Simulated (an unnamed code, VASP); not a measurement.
## Mg: VASP beside the unnamed code

```
CELL_PARAMETERS angstrom
3.20930 0.00000 0.00000
-1.60465 2.77934 0.00000
0.00000 0.00000 5.21030
ATOMIC_POSITIONS crystal
Mg 0.33333 0.66667 0.25000
Mg 0.66667 0.33333 0.75000
```

Alike in both runs: task relaxation of cell and atoms; functional LDA; k mesh 12 × 12 × 8; occupations gaussian, width 0.1 eV; no spin polarisation.

|  | VASP | unnamed code |
| --- | --- | --- |
| version | VASP 6.6.1 | unnamed code |
| potentials or method | VASP PAW LDA potentials, release 64 (Mg_sv) | scalar-relativistic, plane waves, PAW |
| plane-wave cutoff (eV) | 840 | 420 |
| valence electrons in the cell | 20 | 20 |

```tsv
	VASP	unnamed code	unnamed code less VASP
gap on the k mesh at the Fermi level, each at its own relaxed structure (eV)	none	none	-
relaxed volume (Å³/atom)	21.53	21.60	+0.064
relaxed length of the cell vector where the two differ most in proportion (Å)	3.147	3.151	+0.0039
```

The unnamed code warns that its potentials were made for another functional, while VASP's fit it. LDA's correlation is that of Perdew and Zunger in VASP and of Perdew and Wang (1992) in the unnamed code. A gap of «none» marks a metal or a gap that the smearing closes.

How long it took:

- unnamed code: 4.6 s of wall time on 4 threads of an Arm Neoverse V1, started by `dft run input.yaml --threads 4 --pin off --max-ram 10240MiB --backend cpu --events-out ev --progress --plain --runs-dir out`.

Each run was timed once on a shared host, so it is rough. The unnamed code's time covers its whole relaxation, of 5 steps. The unnamed code was a development build.
